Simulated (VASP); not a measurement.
Write the native input for VASP 6.6.1 that does the following.

```
Task                   : single point
Functional             : LDA
Potentials or basis    : VASP PAW LDA potentials, release 64 (C, H)
Cutoff                 : 520 eV
k mesh                 : 4 × 4 × 1
Occupations            : gaussian, width 0.05 eV
Spin                   : no spin polarisation
Dipole correction      : yes
Further INCAR settings : LREAL = Auto; ALGO = Normal; EDIFF = 1e-07; NBANDS = 108
```

The structure of HC20 lies in POSCAR:

```
HC20
1.0
    7.2015518731      0.0000000000      0.0000000000
   -3.3194130427      7.7907812636      0.0000000000
    0.0000000000      0.0000000000     22.7916832250
C H
40 2
Direct
    0.2501129010      0.1667043003      0.1755026147
    0.2501129010      0.6667043003      0.1755026147
    0.7501129009      0.1667043003      0.1755026147
    0.7501129009      0.6667043003      0.1755026147
    0.2498870990      0.3332956997      0.1755026147
    0.2498870990      0.8332956997      0.1755026147
    0.7498870990      0.3332956997      0.1755026147
    0.7498870990      0.8332956997      0.1755026147
    0.2501129010      0.4167043003      0.2291325538
    0.2501129010      0.9167043003      0.2291325538
    0.7501129009      0.4167043003      0.2291325538
    0.7501129009      0.9167043003      0.2291325538
    0.2498870990      0.0832956997      0.2291325538
    0.2498870991      0.5832956997      0.2291325538
    0.7498870990      0.0832956997      0.2291325538
    0.7498870990      0.5832956997      0.2291325538
    0.2500458055      0.1676520614      0.2827258575
    0.2500458055      0.6676520614      0.2827258575
    0.7500458055      0.1676520614      0.2827258575
    0.7500458055      0.6676520614      0.2827258575
    0.2499541945      0.3323479386      0.2827258575
    0.2499541945      0.8323479386      0.2827258575
    0.7499541945      0.3323479386      0.2827258575
    0.7499541945      0.8323479386      0.2827258575
    0.2500622594      0.4183368654      0.3365410697
    0.2500622594      0.9183368654      0.3365410697
    0.7500622594      0.4183368654      0.3365410697
    0.7500622594      0.9183368654      0.3365410697
    0.2499377406      0.0816631346      0.3365410697
    0.2499377406      0.5816631346      0.3365410697
    0.7499377406      0.0816631346      0.3365410697
    0.7499377406      0.5816631346      0.3365410697
    0.2501903787      0.1771682769      0.3857408485
    0.2501903787      0.6771682769      0.3857408485
    0.7501903787      0.1771682769      0.3857408485
    0.7501903787      0.6771682769      0.3857408485
    0.2498096213      0.3228317231      0.3857408485
    0.2498096213      0.8228317231      0.3857408485
    0.7498096213      0.3228317231      0.3857408485
    0.7498096213      0.8228317231      0.3857408485
    0.9998096213      0.1908714487      0.4476055201
    0.9998096213      0.4547919974      0.4476055201
```

These files were run (other wordings do the same):

INCAR

```
SYSTEM = HC20
PREC = Accurate
ENCUT = 520
EDIFF = 1E-7
ISMEAR = 0
SIGMA = 0.05
LREAL = Auto
LASPH = .TRUE.
NELM = 60
ALGO = Normal
ISIF = 2
LWAVE = .FALSE.
LCHARG = .FALSE.
LDIPOL = .TRUE.
IDIPOL = 3
DIPOL = 0.5 0.5 0.290
GGA = CA
NBANDS = 108
LUSENCCL = .FALSE.
```

KPOINTS

```
Automatic mesh
0
G
  4 4 1
  0 0 0
```

Potentials or basis: VASP PAW LDA potentials, release 64 (C, H).

Run with:

```bash
$ cat potpaw_LDA.64/C/POTCAR potpaw_LDA.64/H/POTCAR > POTCAR
$ mpirun -np 1 vasp_std > vasp.out
```

Results of the run:

* Largest force: 7.239 eV/Å
* Band gap on the k mesh: 0.02 eV

Wall time 3.1 min on 1 × NVIDIA H100 80GB with 1 thread of AMD EPYC 7R13 Processor (Zen 3), with other jobs on the host, peak memory 2.3 GiB.
